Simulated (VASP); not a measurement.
Wanted: the native input for a VASP 6.6.1 run.

```yaml
Task: single point
Functional: revPBE
Potentials_or_basis: VASP PAW PBE potentials, release 64 (Sc_sv, In_d, N)
Cutoff: 600 eV
k_mesh: 6 × 6 × 10
Occupations: methfessel-paxton, width 0.1 eV
Spin: no spin polarisation
Dipole_correction: no
Further_INCAR_settings: ALGO = Normal; EDIFF = 1e-06; NBANDS = 34
```

The structure of Sc2InN3 lies in POSCAR:

```
Sc2InN3
1.0
    8.0335311709      0.0000000000      0.0000000000
   -4.0167655854      6.9572420761      0.0000000000
    0.0000000000      0.0000000000      3.8432650537
Sc In N
2 1 3
Direct
    0.3333333333      0.6666666667      0.5000000000
    0.6666666667      0.3333333333      0.5000000000
    0.0000000000      0.0000000000      0.5000000000
    0.3333333333      0.6666666667      0.0000000000
    0.6666666667      0.3333333333      0.0000000000
    0.0000000000      0.0000000000      0.0000000000
```

The input as run:

INCAR

```
  ALGO = Normal
  EDIFF = 1E-6
  ENCUT = 600
  GGA = RE
  GGA_COMPAT = F
  ISIF = 2
  ISMEAR = 1
  LASPH = T
  LCHARG = T
  LELF = T
  LREAL = F
  LVHAR = T
  LWAVE = F
  NBANDS = 34
  NELM = 120
  PREC = Accurate
  SIGMA = 0.1
```

KPOINTS

```
k-points
0
Gamma
  6 6 10
```

Potentials or basis: VASP PAW PBE potentials, release 64 (Sc_sv, In_d, N).

Command:

```bash
$ cat potpaw_PBE.64/Sc_sv/POTCAR potpaw_PBE.64/In_d/POTCAR potpaw_PBE.64/N/POTCAR > POTCAR
$ mpirun -np 1 vasp_std > vasp.out
```

It gave:

The pressure is 1.0 GPa and the band gap on the k mesh is zero (bands 25 and 26 overlap by 0.60 eV).

Caveat: the PAW data sets were made with another functional, which shifts forces and pressure a little; spin-orbit coupling is left out, which moves the levels of the heavy elements.

It took 8.9 min on 1 thread of Intel Xeon 8481C (shared host), peak memory 0.59 GiB.
